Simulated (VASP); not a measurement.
# Cu in VASP: notebook

Cu is run at these levels: LDA; tasks: relaxation of the atoms.

Everything below comes from runs of VASP 6.6.1. Logs are shortened: lines on timing, memory, paths and dates and some standing lists are left out, and cuts for length are marked.

**1. The cell of the first run**

The cell holds a slab with vacuum, 13 atoms: a = 4.975 Å, b = 4.975 Å, c = 18.918 Å, α = 90.00°, β = 90.00°, γ = 90.00°.

**2. Relaxation of the atoms, LDA**

Contents of INCAR:

```
SYSTEM = Cu
PREC = Accurate
ENCUT = 520
EDIFF = 1E-6
ISMEAR = 0
SIGMA = 0.1
LREAL = .FALSE.
LASPH = .TRUE.
NELM = 80
ALGO = Normal
ISIF = 2
LWAVE = .FALSE.
LCHARG = .FALSE.
LDIPOL = .TRUE.
IDIPOL = 3
DIPOL = 0.5 0.5 0.316
GGA = CA
IBRION = 2
NSW = 36
EDIFFG = -0.025
LUSENCCL = .FALSE.
```

Contents of KPOINTS:

```
regular mesh
0
G
  6 6 1
  0 0 0
```

Contents of POSCAR:

```
Cu
1.0
    4.9751540563      0.0000000000      0.0000000000
    0.0000000000      4.9751540563      0.0000000000
    0.0000000000      0.0000000000     18.9178854445
Cu
13
Selective dynamics
Direct
    0.2500000000      0.2500000000      0.2114401217  F F F
    0.2500000000      0.7500000000      0.2114401217  F F F
    0.7500000000      0.2500000000      0.2114401217  F F F
    0.7500000000      0.7500000000      0.2114401217  F F F
    0.0000000000      0.0000000000      0.3017752139  F F F
    0.0000000000      0.5000000000      0.3017752139  F F F
    0.5000000000      0.0000000000      0.3017752139  F F F
    0.5000000000      0.5000000000      0.3017752139  F F F
    0.2500000000      0.2500000000      0.3921096502  F F F
    0.2500000000      0.7500000000      0.3921096502  F F F
    0.7500000000      0.2500000000      0.3921096502  F F F
    0.7500000000      0.7500000000      0.3921096502  F F F
    0.4166666667      0.4166666667      0.4914865074  F F T
```

Potentials or basis: VASP PAW LDA potentials, release 64 (Cu).

Run with:

```sh
$ cat potpaw_LDA.64/Cu/POTCAR > POTCAR
$ mpirun -np 1 vasp_std > vasp.out
```

OUTCAR:

```text
SYSTEM = Cu
   PREC = Accurate
   ENCUT = 520
   EDIFF = 1E-6
   ISMEAR = 0
   LREAL = .FALSE.
   LASPH = .TRUE.
   NELM = 80
   ISIF = 2
   GGA = CA
   IBRION = 2
   NSW = 36
   EDIFFG = -0.025

 ion  position               nearest neighbor table
   1  0.250  0.250  0.211-   5 2.45   6 2.45   7 2.45   8 2.45   2 2.49   3 2.49   2 2.49   3 2.49

   2  0.250  0.750  0.211-   5 2.45   6 2.45   7 2.45   8 2.45   1 2.49   4 2.49   1 2.49   4 2.49

   3  0.750  0.250  0.211-   5 2.45   6 2.45   7 2.45   8 2.45   1 2.49   4 2.49   4 2.49   1 2.49
[... 4 lines left out ...]
                             6 2.49   7 2.49   6 2.49   7 2.49
   6  0.000  0.500  0.302-   9 2.45  10 2.45  11 2.45  12 2.45   1 2.45   2 2.45   3 2.45   4 2.45
                             5 2.49   8 2.49   5 2.49   8 2.49
   7  0.500  0.000  0.302-   9 2.45  10 2.45  11 2.45  12 2.45   1 2.45   2 2.45   3 2.45   4 2.45
                             5 2.49   8 2.49   8 2.49   5 2.49
   8  0.500  0.500  0.302-   9 2.45  10 2.45  11 2.45  12 2.45   1 2.45   2 2.45   3 2.45   4 2.45
                             6 2.49   7 2.49   7 2.49   6 2.49
   9  0.250  0.250  0.392-  13 2.22   6 2.45   7 2.45   8 2.45   5 2.45  11 2.49  10 2.49  10 2.49
                            11 2.49
  10  0.250  0.750  0.392-   5 2.45   6 2.45   7 2.45   8 2.45   9 2.49  12 2.49   9 2.49  12 2.49
                            13 2.64
  11  0.750  0.250  0.392-   5 2.45   6 2.45   7 2.45   8 2.45   9 2.49  12 2.49  12 2.49   9 2.49
                            13 2.64
  12  0.750  0.750  0.392-   5 2.45   6 2.45   7 2.45   8 2.45  10 2.49  11 2.49  11 2.49  10 2.49

  13  0.417  0.417  0.491-   9 2.22  10 2.64  11 2.64

  LATTYP: Found a simple tetragonal cell.
 ALAT       =     4.9751540563
 C/A-ratio  =     3.8024722914

  Lattice vectors:

 A1 = (   4.9751540563,   0.0000000000,   0.0000000000)
 A2 = (   0.0000000000,   4.9751540563,   0.0000000000)
 A3 = (   0.0000000000,   0.0000000000,  18.9178854445)

Analysis of symmetry for initial positions (statically):
=====================================================================
 Subroutine PRICEL returns:
 Original cell was already a primitive cell.

 Routine SETGRP: Setting up the symmetry group for a
 simple tetragonal supercell.

 Subroutine GETGRP returns: Found  2 space group operations
 (whereof  2 operations were pure point group operations)
 out of a pool of 16 trial point group operations.

The static configuration has the point symmetry C_1h.

Analysis of symmetry for dynamics (positions and initial velocities):
[... 151 lines left out ...]
   EFERMI_NEDOS =   21; number of points for ismear=-14 and -15
   IALGO  =     38    algorithm
   IMIX   =      4    mixing-type and parameters
     AMIX     =   0.40;   BMIX     =  1.00
     AMIX_MAG =   1.60;   BMIX_MAG =  1.00
  volume/ion in A,a.u.               =      36.02       243.07
  Fermi-wavevector in a.u.,A,eV,Ry     =   1.102448  2.083325 16.536420  1.215393
  Thomas-Fermi vector in A             =   2.238891
   LORBIT       =      0    0 simple, 1 ext, 2 COOP (PROOUT), +10 PAW based schemes
   GGA     = CA    functional components
   LHFCALC =     F    Hartree Fock is set to
   AEXX    =    0.0000 exact exchange contribution
   IVDW    =     0    specifies the selected vdW correction
   LEPSILON=     F    determine dielectric tensor
   LRPA    =     F    only Hartree local field effects (RPA)
 conjugate gradient relaxation of ions
 non-spin polarized calculation
 Gauss-broadening in eV      SIGMA  =   0.10
  energy-cutoff  :      520.00
  volume of cell :      468.26
 maximum number of plane-waves:     12644
 NGX is ok and might be reduce to    40

--------------------------------------- Ionic step        1  -------------------------------------------

 number of electron     143.0000148 magnetization

 Free energy of the ion-electron system (eV)
  ---------------------------------------------------
  ext. energy  EPLUGINS =         0.00000000
  ---------------------------------------------------
  free energy    TOTEN  =       -53.81310740 eV

  energy without entropy =      -53.78639481  energy(sigma->0) =      -53.79975110

------------------------ aborting loop because EDIFF is reached ----------------------------------------

  FORCE on cell =-STRESS in cart. coord.  units (eV):
  Direction    XX          YY          ZZ          XY          YZ          ZX
  --------------------------------------------------------------------------------------
  -------------------------------------------------------------------------------------
  Total       -5.8156201     -5.8156201      0.2922020      0.3783741      1.0966138      1.0966138
  in kB      -19.8985282    -19.8985282      0.9997886      1.2946319      3.7521364      3.7521365
  external PRESSURE =     -12.9324226 kB  Pullay stress =       0.0000000 kB
[... 81 lines left out ...]
--------------------------------------- Ionic step        3  -------------------------------------------

 number of electron     143.0000156 magnetization

 dipolmoment           0.000000      0.000000     -0.078148 electrons x Angstroem

 Free energy of the ion-electron system (eV)
  ---------------------------------------------------
  ext. energy  EPLUGINS =         0.00000000
  ---------------------------------------------------
  free energy    TOTEN  =       -53.84345017 eV

  energy without entropy =      -53.81572438  energy(sigma->0) =      -53.82958727

 E-fermi :  -0.6489     XC(G=0):  -5.2697

 val. band max:       -0.6578671542   @ k =  -0.3333   0.3333   0.0000
 cond. band min:      -0.6061152422   @ k =   0.1667   0.0000   0.0000
 fundamental gap:      0.0517519120
 Fermi energy:        -0.6488949211

 k-point     1 :       0.0000    0.0000    0.0000
  band No.  band energies     occupation
      1      -9.7467      2.00000
      2      -7.1634      2.00000
      3      -6.0924      2.00000
      4      -6.0818      2.00000
      5      -5.9236      2.00000
      6      -5.8344      2.00000
[... 1107 lines left out ...]
     82       4.7325      0.00000
     83       5.8643      0.00000
 [bands above 83 left out]

------------------------ aborting loop because EDIFF is reached ----------------------------------------

 vacuum level on the upper side and lower side of the slab       (xc-potential included)        -0.284         0.272

  FORCE on cell =-STRESS in cart. coord.  units (eV):
  Direction    XX          YY          ZZ          XY          YZ          ZX
  --------------------------------------------------------------------------------------
  -------------------------------------------------------------------------------------
  Total       -5.4576333     -5.4576333      1.5732665      0.5337638      1.5218476      1.5218477
  in kB      -18.6736525    -18.6736525      5.3830351      1.8263080      5.2071020      5.2071023
  external PRESSURE =     -10.6547567 kB  Pullay stress =       0.0000000 kB
[... 28 lines left out ...]
  FREE ENERGIE OF THE ION-ELECTRON SYSTEM (eV)
  ---------------------------------------------------
  free  energy   TOTEN  =       -53.8434501689 eV

  energy  without entropy=      -53.8157243777  energy(sigma->0) =      -53.82958727

 reached required accuracy - stopping structural energy minimisation

 vacuum level on the upper side and lower side of the slab         3.642         4.212
```

OSZICAR:

```text
N       E                     dE             d eps       ncg     rms          rms(c)
DAV:   1     0.132392476592E+04    0.13239E+04   -0.60211E+04  2210   0.205E+03
DAV:   2     0.107074859900E+03   -0.12168E+04   -0.11816E+04  2210   0.442E+02
DAV:   3    -0.560134697390E+02   -0.16309E+03   -0.15102E+03  2283   0.220E+02
[... 52 lines left out ...]
DAV:  13    -0.538434425298E+02   -0.22965E-05   -0.62358E-07  1427   0.129E-02    0.150E-03
DAV:  14    -0.538434451355E+02   -0.26057E-05   -0.48482E-07  1414   0.136E-02    0.108E-03
DAV:  15    -0.538434485301E+02   -0.33946E-05   -0.56097E-07  1424   0.125E-02    0.135E-03
DAV:  16    -0.538434497298E+02   -0.11997E-05   -0.42611E-07  1442   0.900E-03    0.651E-04
DAV:  17    -0.538434501689E+02   -0.43918E-06   -0.19365E-07  1373   0.464E-03
   3 F= -.53843450E+02 E0= -.53829587E+02  d E =-.303428E-01
```

CONTCAR:

```text
Cu
    1.000000000000000
     4.9751540563000001    0.0000000000000000    0.0000000000000000
     0.0000000000000000    4.9751540563000001    0.0000000000000000
     0.0000000000000000    0.0000000000000000   18.9178854445000013
  Cu
    13
Selective dynamics
Direct
[... 15 lines left out ...]
  0.00000000E+00  0.00000000E+00  0.00000000E+00
  0.00000000E+00  0.00000000E+00  0.00000000E+00
  0.00000000E+00  0.00000000E+00  0.00000000E+00
  0.00000000E+00  0.00000000E+00  0.00000000E+00
  0.00000000E+00  0.00000000E+00  0.00000000E+00
  0.00000000E+00  0.00000000E+00  0.00000000E+00
  0.00000000E+00  0.00000000E+00  0.00000000E+00
  0.00000000E+00  0.00000000E+00  0.00000000E+00
  0.00000000E+00  0.00000000E+00  0.00000000E+00
  0.00000000E+00  0.00000000E+00  0.00000000E+00
  0.00000000E+00  0.00000000E+00  0.00000000E+00
  0.00000000E+00  0.00000000E+00  0.00000000E+00
```

Wall time 2.4 min (1 × NVIDIA H100 80GB with 1 thread of Intel Xeon 8481C, shared host); peak memory 1.5 GiB.

Results:

- Free energy: -53.8435 eV
- Energy gained by relaxing: 2.3 meV/atom
- Ionic steps: 3
- Band gap on the k mesh: zero (an odd number of electrons rules out a gap without spin polarisation)

The path:
| step | energy change (eV) | largest force on free atoms (eV/Å) | pressure (GPa) |
| --- | --- | --- | --- |
| 1 | 0.0000 | 0.6740 | -1.29 |
| 2 | -0.0183 | 0.4433 | -1.23 |
| 3 | -0.0303 | 0.0151 | -1.07 |

Final structure:
```cif
data_structure
_symmetry_space_group_name_H-M 'P 1'
_symmetry_Int_Tables_number 1
_cell_length_a 4.9752
_cell_length_b 4.9752
_cell_length_c 18.9179
_cell_angle_alpha 90.000
_cell_angle_beta 90.000
_cell_angle_gamma 90.000
_cell_volume 468.26
loop_
_atom_site_label
_atom_site_type_symbol
_atom_site_fract_x
_atom_site_fract_y
_atom_site_fract_z
_atom_site_occupancy
Cu1 Cu 0.25000 0.25000 0.21144 1
Cu2 Cu 0.25000 0.75000 0.21144 1
Cu3 Cu 0.75000 0.25000 0.21144 1
Cu4 Cu 0.75000 0.75000 0.21144 1
Cu5 Cu 0.00000 0.00000 0.30178 1
Cu6 Cu 0.00000 0.50000 0.30178 1
Cu7 Cu 0.50000 0.00000 0.30178 1
Cu8 Cu 0.50000 0.50000 0.30178 1
Cu9 Cu 0.25000 0.25000 0.39211 1
Cu10 Cu 0.25000 0.75000 0.39211 1
Cu11 Cu 0.75000 0.25000 0.39211 1
Cu12 Cu 0.75000 0.75000 0.39211 1
Cu13 Cu 0.41667 0.41667 0.48704 1
```

Levels at points of the mesh, in eV from the Fermi level:
| k point | band 70 | band 71 | band 72 | band 73 | band 74 | band 75 |
| --- | --- | --- | --- | --- | --- | --- |
| (0.00, 0.00, 0.00) | -0.23 | -0.23 | -0.14 | -0.11 | -0.04 | 0.39 |
| (0.50, 0.00, 0.00) | -0.40 | 0.33 | 0.97 | 0.99 | 1.04 | 1.05 |
| (0.50, 0.50, 0.00) | -1.03 | -0.64 | -0.64 | -0.58 | 0.78 | 1.76 |

(Continued in part 2 of 2.)

The gap in the log of VASP goes by the Fermi energy; the results here count the filled bands.